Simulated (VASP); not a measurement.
Here is a VASP 6.6.1 calculation.

Contents of INCAR:

```
PREC = Accurate
ENCUT = 500
EDIFF = 1E-6
ISMEAR = -1
SIGMA = 0.08
LREAL = False
LASPH = True
NELM = 120
ALGO = Normal
ISIF = 2
LWAVE = False
LCHARG = True
GGA = PS
LELF = True
LVHAR = True
NBANDS = 12
GGA_COMPAT = False
```

KPOINTS

```
regular mesh
0
Gamma
  17 17 17
```

The input POSCAR:

```
Ag
1.0
    0.0000000000      2.0266875271      2.0266875271
    2.0266875271      0.0000000000      2.0266875271
    2.0266875271      2.0266875271      0.0000000000
Ag
1
Direct
    0.0000000000      0.0000000000      0.0000000000
```

Potentials or basis: VASP PAW PBE potentials, release 64 (Ag).

Launch:

```console
$ cat potpaw_PBE.64/Ag/POTCAR > POTCAR
$ mpirun -np 1 vasp_std > vasp.out
```

Estimate the pressure.

-0.2 GPa.

What does it give for the band gap on the k mesh?

Zero (an odd number of electrons rules out a gap without spin polarisation).

Caveat: the PAW data sets were made with another functional, which shifts forces and pressure a little.

The PBEsol single point behind this took 20 s of wall time on one MPI rank of Intel Xeon 8481C. The host was shared with other jobs, which can slow a run.
